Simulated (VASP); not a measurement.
Here is a VASP 6.6.1 calculation.

The input INCAR:

```
SYSTEM = MgS
PREC     = Accurate       ! precision mode
ENCUT    = 600            ! plane-wave cutoff, eV
EDIFF    = 1E-7           ! SCF threshold, eV
ISMEAR   = 0              ! smearing method
SIGMA    = 0.02           ! smearing width, eV
LREAL    = .FALSE.        ! projectors in reciprocal space
LASPH    = .TRUE.         ! aspherical terms in the spheres
NELM     = 120            ! most SCF steps
ALGO     = Normal         ! electronic algorithm
ISIF     = 3              ! what is computed and relaxed
LWAVE    = .FALSE.        ! write WAVECAR
LCHARG   = .FALSE.        ! write CHGCAR
IBRION   = 2              ! ionic algorithm
NSW      = 100            ! ionic steps
EDIFFG   = -0.002         ! ionic threshold
GGA_COMPAT= .FALSE.      
NELMIN   = 4
```

Contents of KPOINTS:

```
regular mesh
0
G
  8 8 8
  0 0 0
```

File POSCAR:

```
MgS
1.0
    0.0000000000      2.5950000000      2.5950000000
    2.5950000000      0.0000000000      2.5950000000
    2.5950000000      2.5950000000      0.0000000000
Mg S
1 1
Direct
    0.0000000000      0.0000000000      0.0000000000
    0.5000000000      0.5000000000      0.5000000000
```

Potentials or basis: VASP PAW LDA potentials, release 64 (Mg, S).

Run with:

```sh
$ cat potpaw_LDA.64/Mg/POTCAR potpaw_LDA.64/S/POTCAR > POTCAR
$ mpirun -np 1 vasp_std > vasp.out
```

**Question.** Estimate the band gap on the k mesh.

**Answer.** 2.66 eV (least direct gap 3.89 eV).

**Question.** What does it give for the space group after relaxing (to 0.1 Å)?

**Answer.** Fm-3m (No. 225).

**Question.** Estimate the relaxed volume.

**Answer.** 16.76 Å³/atom.

**Question.** What does it give for the relaxed cell?

**Answer.** a = 3.619 Å, b = 3.619 Å, c = 3.619 Å, α = 60.00°, β = 60.00°, γ = 60.00°.

Final structure:
```xyz
2
Lattice="0.0000 2.5589 2.5589 2.5589 0.0000 2.5589 2.5589 2.5589 0.0000" Properties=species:S:1:pos:R:3 pbc="T T T"
Mg    0.0000    0.0000    0.0000
S     2.5589    2.5589    2.5589
```

A k mesh can miss the band edges.

Time and hardware: the LDA cell relaxation behind this (2 atoms in its input) took 17 s on one MPI rank of Intel Xeon 8481C. The host was shared with other jobs.
